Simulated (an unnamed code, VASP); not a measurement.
# CaO: VASP beside the unnamed code

```xyz
2
Lattice="0.0000 2.3537 2.3537 2.3537 0.0000 2.3537 2.3537 2.3537 0.0000" Properties=species:S:1:pos:R:3 pbc="T T T"
Ca    0.0000    0.0000    0.0000
O     2.3537    2.3537    2.3537
```

Alike in both runs: functional LDA; k mesh 8 × 8 × 8; occupations gaussian, width 0.02 eV; no spin polarisation.

The unnamed code relaxed the structure, and its values are those at the end. VASP's run is a single point on that final structure, the one shown.

|  | VASP | unnamed code |
| --- | --- | --- |
| version | VASP 6.6.1 | unnamed code |
| potentials or method | VASP PAW LDA potentials, release 64 (Ca_sv, O) | scalar-relativistic, plane waves, PAW |
| plane-wave cutoff (eV) | 600 | 420 |
| valence electrons in the cell | 16 | 16 |

The unnamed code gave:

| Item | Value |
| --- | --- |
| gap on the k mesh at the Fermi level (eV) | 3.45 |
| least direct gap on the mesh (eV) | 3.81 |
| pressure (GPa) | 0.0 |

Which values does VASP return?

gap on the k mesh at the Fermi level (eV): 3.42; least direct gap on the mesh (eV): 3.78; pressure (GPa): 0.9.

The unnamed code warns that its potentials were made for another functional, while VASP's fit it. LDA's correlation is that of Perdew and Zunger in VASP and of Perdew and Wang (1992) in the unnamed code.

Cost of the runs:

- unnamed code: 1.1 s of wall time on 4 threads of an Intel Xeon 6975P-C (Granite Rapids), started by `dft run input.yaml --threads 4 --pin off --max-ram 12288MiB --backend cpu --events-out ev --progress --plain --runs-dir out`.

Each run was timed once on a shared host, so it is rough. The unnamed code's time covers its whole relaxation, of 7 steps. The unnamed code was a development build. These times show the scale of the cost.
